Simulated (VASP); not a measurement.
HfMo:

```xyz
2
Lattice="1.6712 -2.4725 0.0000 1.6712 2.4725 0.0000 0.0000 0.0000 4.4470" Properties=species:S:1:pos:R:3 pbc="T T T"
Hf    0.0000    0.0000    0.0000
Mo    1.6712    0.0000    2.2235
```

- Program: VASP 6.6.1
- Task: relaxation of cell and atoms
- Functional: r2SCAN
- Potentials or basis: VASP PAW PBE potentials, release 64 (Hf_pv, Mo_sv)
- Cutoff: 600 eV
- k mesh: 20 × 20 × 12
- Occupations: gaussian, width 0.1 eV
- Spin: no spin polarisation

At the start: pressure -2.0 GPa; volume 18.38 Å³/atom.

How do energy, volume and symmetry change on relaxing?

Over 6 steps the energy falls by 2.2 meV/atom and the volume is 18.16 Å³/atom (-1.2 %); space group Cmmm (No. 65, to 0.1 Å) before and after.

Step by step:
```csv
step,energy change (eV),largest force (eV/Å),pressure (GPa),volume (Å³)
1,0.0000,0.0000,-1.97,36.75
2,0.0043,0.0000,3.67,35.56
3,-0.0035,0.0000,0.19,36.27
4,-0.0035,0.0000,0.22,36.26
5,-0.0043,0.0000,0.08,36.30
6,-0.0045,0.0000,0.02,36.31
```

Final structure:
```yaml
crystal:
  lattice:
    - [1.67858, -2.44548, 0.00000]
    - [1.67858, 2.44548, 0.00000]
    - [0.00000, 0.00000, 4.42325]
  atoms:
    - { symbol: Hf, position: [0.00000, 0.00000, 0.00000] }
    - { symbol: Mo, position: [0.50000, 0.50000, 0.50000] }
```

Caveat: the PAW data sets were made with another functional, which shifts forces and pressure a little.

Timing: the r2SCAN cell relaxation behind this (2 atoms in its input) took 9.4 min (wall time) on 4 MPI ranks of Intel Xeon 6975P-C (Granite Rapids). Command: `mpirun -np 4 vasp_std > vasp.out`. The host was shared, so the time is rough.
